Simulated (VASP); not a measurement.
Write the native input for VASP 6.6.1 that does the following.

```
Task                   : single point
Functional             : PBE
Potentials or basis    : VASP PAW PBE potentials, release 64 (Hf_pv, Si, O)
Cutoff                 : 600 eV
k mesh                 : 1 × 1 × 1, shifted
Occupations            : gaussian, width 0.01 eV
Spin                   : no spin polarisation
Dipole correction      : no
Further INCAR settings : ALGO = Normal; EDIFF = 1e-06; NBANDS = 94
```

The structure of HfSiO4 lies in POSCAR:

```
HfSiO4
1.0
    6.6465279200      0.0000000000      0.0000000000
    0.0000000000      6.6465279200      0.0000000000
    0.0000000000      0.0000000000      6.0147349600
Hf Si O
4 4 16
Direct
   -0.0005291118      0.0005291118      0.0000000000
    0.4994708882      0.5005291118      0.5000000000
    0.0005291118      0.4994708882      0.2500000000
    0.5005291118     -0.0005291118      0.7500000000
   -0.0004019702      0.5004019702      0.7500000000
    0.4995980298      0.0004019702      0.2500000000
    0.0004019702     -0.0004019702      0.5000000000
    0.5004019702      0.4995980298      0.0000000000
    0.0007124003      0.8156834396      0.3185036426
    0.5007124003      0.3156834396      0.8185036426
    0.1839640676      0.5006454359      0.5691485930
    0.6839640676      0.0006454359      0.0691485930
    0.3156834396      0.0007124003      0.0685036426
    0.8156834396      0.5007124003      0.5685036426
    0.0006454359      0.1839640676      0.3191485930
    0.5006454359      0.6839640676      0.8191485930
    0.3160359324      0.4993545641      0.1808514070
    0.8160359324     -0.0006454359      0.6808514070
   -0.0007124003      0.6843165604      0.9314963574
    0.4992875997      0.1843165604      0.4314963574
   -0.0006454359      0.3160359324      0.9308514070
    0.4993545641      0.8160359324      0.4308514070
    0.1843165604     -0.0007124003      0.6814963574
    0.6843165604      0.4992875997      0.1814963574
```

The input as run:

INCAR

```
PREC = Accurate
ENCUT = 600
EDIFF = 1E-6
ISMEAR = 0
SIGMA = 0.01
LREAL = F
LASPH = T
NELM = 120
ALGO = Normal
ISIF = 2
LWAVE = F
LCHARG = F
GGA = PE
NBANDS = 94
GGA_COMPAT = F
```

KPOINTS

```
Automatic mesh
0
Gamma
  1 1 1
  0.25 0.25 0.25
```

Potentials or basis: VASP PAW PBE potentials, release 64 (Hf_pv, Si, O).

Command:

```sh
$ cat potpaw_PBE.64/Hf_pv/POTCAR potpaw_PBE.64/Si/POTCAR potpaw_PBE.64/O/POTCAR > POTCAR
$ mpirun -np 1 vasp_std > vasp.out
```

Results of the run:

* Pressure: -2.0 GPa
* Largest force: 0.204 eV/Å
* Band gap on the k mesh: 5.60 eV

Caveat: spin-orbit coupling is left out, which moves the levels of the heavy elements; a shifted mesh leaves out Γ, where band edges can lie.

Run time: 2.4 min on 1 thread of AMD EPYC (Zen 3) (shared host), peak memory 0.38 GiB.
